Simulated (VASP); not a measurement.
Here is a VASP 6.6.1 calculation.

The input INCAR:

```
SYSTEM = Si4Ge3
  ALGO = Normal
  EDIFF = 1E-6
  ENCUT = 500
  GGA = PE
  GGA_COMPAT = .False.
  ISIF = 2
  ISMEAR = 0
  LASPH = .True.
  LCHARG = .False.
  LREAL = .False.
  LWAVE = .False.
  NBANDS = 38
  NELM = 120
  PREC = Accurate
  SIGMA = 0.2
```

Contents of KPOINTS:

```
k-points
0
Gamma
  3 3 3
  0 0 0
```

The input POSCAR:

```
Si4Ge3
1.0
    5.1222035680      0.0000000000      0.0000000000
    0.0000000000      5.1222035680      0.0000000000
    0.0000000000      0.0000000000      5.1222035680
Si Ge
4 3
Direct
    0.0000000000      0.5000000000      0.5000000000
    0.5000000000      0.0000000000      0.5000000000
    0.5000000000      0.5000000000      0.0000000000
    0.0000000000      0.0000000000      0.0000000000
    0.5000000000      0.0000000000      0.0000000000
    0.0000000000      0.5000000000      0.0000000000
    0.0000000000      0.0000000000      0.5000000000
```

Potentials or basis: VASP PAW PBE potentials, release 64 (Si, Ge_d).

Run with:

```console
$ cat potpaw_PBE.64/Si/POTCAR potpaw_PBE.64/Ge_d/POTCAR > POTCAR
$ mpirun -np 1 vasp_std > vasp.out
```

(1) What does it give for the band gap on the k mesh?

(2) Predict the pressure.

Results:

(1) zero (bands 29 and 30 overlap by 1.12 eV).

(2) 0.1 GPa.

Caveat: the k points lie up to 0.41 Å⁻¹ apart, too coarse for converged energies and pressures of a metal.

Run time: the PBE single point behind this (7 atoms in its input) took 26 s of wall time on one MPI rank of Intel Xeon 8481C. The host was shared, so the time is rough.
